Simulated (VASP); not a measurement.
# Sc2Al (P4/mmm) in VASP: a series of runs

The runs below take Sc2Al through single point, with PBE.

Program: VASP 6.6.1. These are calculated values, not measurements. Logs are shortened: lines on timing, memory, paths and dates and some standing lists are left out, and cuts for length are marked.

### 1 The cell of the first run

Symmetry: P4/mmm, No. 123, tetragonal system. The conventional cell has a = 3.952 Å, b = 3.952 Å, c = 5.588 Å, α = 90.00°, β = 90.00°, γ = 90.00°. Within 3.7 Å of Sc (site symmetry 4/mmm) lie 2 Al at 2.79 Å and 4 Sc at 2.79 Å. Sc (site symmetry 4/mmm) has 4 Sc at 2.79 Å within 3.7 Å. Within 3.7 Å of Al (site symmetry 4/mmm) lie 2 Sc at 2.79 Å.

The cell was generated, and may not be a known phase.

### 2 Single point, PBE, collinear spin

Input file INCAR:

```
PREC = Accurate
ENCUT = 500
EDIFF = 1E-6
ISMEAR = 0
SIGMA = 0.1
LREAL = F
LASPH = T
NELM = 200
ALGO = Normal
ISIF = 2
LWAVE = F
LCHARG = F
ISPIN = 2
MAGMOM = 1 1 0
LORBIT = 11
LMAXMIX = 4
GGA = PE
NBANDS = 24
GGA_COMPAT = F
```

Input file KPOINTS:

```
regular mesh
0
Gamma
  4 4 4
```

Input file POSCAR:

```
Sc2Al
1.0
    3.9515199701      0.0000000000      0.0000000000
    0.0000000000      3.9515199701      0.0000000000
    0.0000000000      0.0000000000      5.5879573305
Sc Al
2 1
Direct
    0.5000000000      0.5000000000      0.5000000000
    0.0000000000      0.0000000000      0.5000000000
    0.5000000000      0.5000000000      0.0000000000
```

Potentials or basis: VASP PAW PBE potentials, release 64 (Sc_sv, Al).

On the command line:

```bash
$ cat potpaw_PBE.64/Sc_sv/POTCAR potpaw_PBE.64/Al/POTCAR > POTCAR
$ mpirun -np 1 vasp_std > vasp.out
```

OUTCAR:

```text
PREC = Accurate
   ENCUT = 500
   EDIFF = 1E-6
   ISMEAR = 0
   LREAL = F
   LASPH = T
   NELM = 200
   ISIF = 2
   ISPIN = 2
   LORBIT = 11
   GGA = PE

 ion  position               nearest neighbor table
   1  0.500  0.500  0.500-   3 2.79   3 2.79   2 2.79   2 2.79   2 2.79   2 2.79
   2  0.000  0.000  0.500-   1 2.79   1 2.79   1 2.79   1 2.79
   3  0.500  0.500  0.000-   1 2.79   1 2.79

  LATTYP: Found a simple tetragonal cell.
 ALAT       =     3.9515199701
 C/A-ratio  =     1.4141285816

  Lattice vectors:

 A1 = (   3.9515199701,   0.0000000000,   0.0000000000)
 A2 = (   0.0000000000,   3.9515199701,   0.0000000000)
 A3 = (   0.0000000000,   0.0000000000,   5.5879573305)

Analysis of symmetry for initial positions (statically):
=====================================================================
 Subroutine PRICEL returns:
 Original cell was already a primitive cell.

 Routine SETGRP: Setting up the symmetry group for a
 simple tetragonal supercell.

 Subroutine GETGRP returns: Found 16 space group operations
 (whereof 16 operations were pure point group operations)
 out of a pool of 16 trial point group operations.

The static configuration has the point symmetry D_4h.

Analysis of symmetry for dynamics (positions and initial velocities):
=====================================================================
 Subroutine PRICEL returns:
 Original cell was already a primitive cell.

 Routine SETGRP: Setting up the symmetry group for a
 simple tetragonal supercell.

 Subroutine GETGRP returns: Found 16 space group operations
 (whereof 16 operations were pure point group operations)
 out of a pool of 16 trial point group operations.

The dynamic configuration has the point symmetry D_4h.

Analysis of structural, dynamic, and magnetic symmetry:
=====================================================================
 Subroutine PRICEL returns:
 Original cell was already a primitive cell.

 Routine SETGRP: Setting up the symmetry group for a
 simple tetragonal supercell.

 Subroutine GETGRP returns: Found 16 space group operations
 (whereof 16 operations were pure point group operations)
 out of a pool of 16 trial point group operations.

The overall configuration has the point symmetry D_4h.

 Subroutine INISYM returns: Found 16 space group operations
 (whereof 16 operations are pure point group operations),
 and found     1 'primitive' translations

[... 113 lines left out ...]
   LORBIT       =     11    0 simple, 1 ext, 2 COOP (PROOUT), +10 PAW based schemes
   GGA     = PE    functional components
   LHFCALC =     F    Hartree Fock is set to
   AEXX    =    0.0000 exact exchange contribution
   IVDW    =     0    specifies the selected vdW correction
   LEPSILON=     F    determine dielectric tensor
   LRPA    =     F    only Hartree local field effects (RPA)
 spin polarized calculation
 Gauss-broadening in eV      SIGMA  =   0.10
  energy-cutoff  :      500.00
  volume of cell :       87.25
 maximum number of plane-waves:      2248
 NGX is ok and might be reduce to    30
   NGX = 15   NGY = 15   NGZ = 21

 number of electron      25.0000010 magnetization       1.0256497

 Free energy of the ion-electron system (eV)
  ---------------------------------------------------
  ext. energy  EPLUGINS =         0.00000000
  ---------------------------------------------------
  free energy    TOTEN  =       -13.38499592 eV

  energy without entropy =      -13.36491665  energy(sigma->0) =      -13.37495629

 E-fermi :   2.5758     XC(G=0):  -8.6866

 val. band max:        2.5654009631   @ k =   0.2500   0.2500   0.2500
 cond. band min:       2.6122438917   @ k =   0.5000   0.2500   0.0000
 fundamental gap:      0.0468429286
 Fermi energy:         2.5757690853

 spin component 1

 k-point     1 :       0.0000    0.0000    0.0000
  band No.  band energies     occupation
      1     -47.1538      1.00000
      2     -46.4621      1.00000
      3     -25.9587      1.00000
      4     -25.9587      1.00000
      5     -25.8333      1.00000
      6     -25.0933      1.00000
[... 475 lines left out ...]
     23       6.4820      0.00000
     24       6.4820      0.00000
 Fermi energy:         2.5757690853

 spin component 2

 k-point     1 :       0.0000    0.0000    0.0000
  band No.  band energies     occupation
      1     -46.8654      1.00000
      2     -46.1759      1.00000
      3     -25.6299      1.00000
      4     -25.6075      1.00000
      5     -25.6075      1.00000
      6     -24.8306      1.00000
[... 475 lines left out ...]
     23       6.6949      0.00000
     24       6.6949      0.00000

------------------------ aborting loop because EDIFF is reached ----------------------------------------

  FORCE on cell =-STRESS in cart. coord.  units (eV):
  Direction    XX          YY          ZZ          XY          YZ          ZX
  --------------------------------------------------------------------------------------
  -------------------------------------------------------------------------------------
  Total        0.0104939      0.0104939     -0.1928369      0.0000000      0.0000000     -0.0000000
  in kB        0.1926923      0.1926923     -3.5409451      0.0000000      0.0000000     -0.0000000
  external PRESSURE =      -1.0518535 kB  Pullay stress =       0.0000000 kB

 VOLUME and BASIS-vectors are now :
 -----------------------------------------------------------------------------
  energy-cutoff  :      500.00
  volume of cell :       87.25
      direct lattice vectors                 reciprocal lattice vectors
     3.951519970  0.000000000  0.000000000     0.253067176  0.000000000  0.000000000
     0.000000000  3.951519970  0.000000000     0.000000000  0.253067176  0.000000000
     0.000000000  0.000000000  5.587957331     0.000000000  0.000000000  0.178956270

 POSITION                                       TOTAL-FORCE (eV/Angst)
 -----------------------------------------------------------------------------------
      1.97576      1.97576      2.79398         0.000000      0.000000      0.000000
      0.00000      0.00000      2.79398         0.000000      0.000000      0.000000
      1.97576      1.97576      0.00000         0.000000      0.000000      0.000000
 -----------------------------------------------------------------------------------
    total drift:                                0.000000      0.000000      0.000000

  FREE ENERGIE OF THE ION-ELECTRON SYSTEM (eV)
  ---------------------------------------------------
  free  energy   TOTEN  =       -13.3849959217 eV

  energy  without entropy=      -13.3649166492  energy(sigma->0) =      -13.37495629

 total charge

# of ion       s       p       d       tot
------------------------------------------
    1        2.279   6.112   1.217   9.607
    2        2.283   6.043   1.131   9.457
    3        0.512   0.233   0.000   0.745
--------------------------------------------------
tot          5.074  12.387   2.347  19.809

 magnetization (x)

# of ion       s       p       d       tot
------------------------------------------
    1        0.026   0.009   0.359   0.394
    2        0.021   0.016   0.338   0.374
    3        0.007   0.009   0.000   0.016
--------------------------------------------------
tot          0.053   0.033   0.697   0.784
```

Run time: 76 s. Hardware: 1 thread of Intel Xeon 8481C, shared host; peak memory 0.23 GiB.

Results:

```
Free energy                                           : -13.3850 eV
Pressure                                              : -0.1 GPa
Band gap on the k mesh                                : zero (filled and empty bands overlap)
Net moment                                            : 1.03 μB per cell
Site moments                                          : Sc +0.39, +0.37; Al +0.02 μB
Valence electrons inside the program's atomic spheres : Sc 9.61, 9.46; Al 0.74
```

Stress tensor (GPa, compression positive):
```
 0.02  0.00  0.00
 0.00  0.02  0.00
 0.00  0.00 -0.35
```

Caveat: the k points lie up to 0.40 Å⁻¹ apart, too coarse for converged energies and pressures of a metal.

### 3 Single point, PBE

This run uses another cell than the first one, of 20.27 Å³/atom.

Input file INCAR:

```
PREC = Accurate
ENCUT = 500
EDIFF = 1E-6
ISMEAR = 0
SIGMA = 0.1
LREAL = F
LASPH = T
NELM = 120
ALGO = Normal
ISIF = 2
LWAVE = F
LCHARG = T
GGA = PE
LELF = T
LVHAR = T
NBANDS = 20
GGA_COMPAT = F
```

Input file KPOINTS:

```
regular mesh
0
Gamma
  6 6 4
```

Input file POSCAR:

```
Sc2Al
1.0
    3.5449123500      0.0000000000      0.0000000000
    0.0000000000      3.5449123500      0.0000000000
    0.0000000000      0.0000000000      4.8390182300
Sc Al
2 1
Direct
    0.5000000000      0.5000000000      0.5000000000
    0.0000000000      0.0000000000      0.5000000000
    0.5000000000      0.5000000000      0.0000000000
```

Potentials or basis: VASP PAW PBE potentials, release 64 (Sc_sv, Al).

On the command line:

```bash
$ cat potpaw_PBE.64/Sc_sv/POTCAR potpaw_PBE.64/Al/POTCAR > POTCAR
$ mpirun -np 1 vasp_std > vasp.out
```

OUTCAR:

```text
PREC = Accurate
   ENCUT = 500
   EDIFF = 1E-6
   ISMEAR = 0
   LREAL = F
   LASPH = T
   NELM = 120
   ISIF = 2
   GGA = PE

 ion  position               nearest neighbor table
   1  0.500  0.500  0.500-   3 2.42   3 2.42   2 2.51   2 2.51   2 2.51   2 2.51
   2  0.000  0.000  0.500-   1 2.51   1 2.51   1 2.51   1 2.51
   3  0.500  0.500  0.000-   1 2.42   1 2.42

  LATTYP: Found a simple tetragonal cell.
[... 748 lines left out ...]

  FORCE on cell =-STRESS in cart. coord.  units (eV):
  Direction    XX          YY          ZZ          XY          YZ          ZX
  --------------------------------------------------------------------------------------
  -------------------------------------------------------------------------------------
  Total        4.7184610      4.7184610     12.1981462      0.0000000      0.0000000      0.0000000
  in kB      124.3204832    124.3204832    321.3928088      0.0000000      0.0000000      0.0000000
  external PRESSURE =     190.0112584 kB  Pullay stress =       0.0000000 kB

 VOLUME and BASIS-vectors are now :
 -----------------------------------------------------------------------------
  energy-cutoff  :      500.00
  volume of cell :       60.81
      direct lattice vectors                 reciprocal lattice vectors
     3.544912350  0.000000000  0.000000000     0.282094422  0.000000000  0.000000000
     0.000000000  3.544912350  0.000000000     0.000000000  0.282094422  0.000000000
     0.000000000  0.000000000  4.839018230     0.000000000  0.000000000  0.206653489

 POSITION                                       TOTAL-FORCE (eV/Angst)
 -----------------------------------------------------------------------------------
      1.77246      1.77246      2.41951         0.000000      0.000000      0.000000
      0.00000      0.00000      2.41951         0.000000      0.000000      0.000000
      1.77246      1.77246      0.00000         0.000000      0.000000      0.000000
 -----------------------------------------------------------------------------------
    total drift:                                0.000000      0.000000      0.000000

  FREE ENERGIE OF THE ION-ELECTRON SYSTEM (eV)
  ---------------------------------------------------
  free  energy   TOTEN  =       -12.1594664065 eV

  energy  without entropy=      -12.1460440741  energy(sigma->0) =      -12.15275524
```

Wall time 42 s (1 thread of Intel Xeon 8481C, shared host); peak memory 0.18 GiB.

What came out:

```yaml
Free_energy: -12.1595 eV
Pressure: 19.0 GPa
Band_gap_on_the_k_mesh: zero (an odd number of electrons rules out a gap without spin polarisation)
```

Caveat: the stress differs along the axes, from 12 to 32 GPa.

The gap in the log of VASP goes by the Fermi energy; the results here count the filled bands.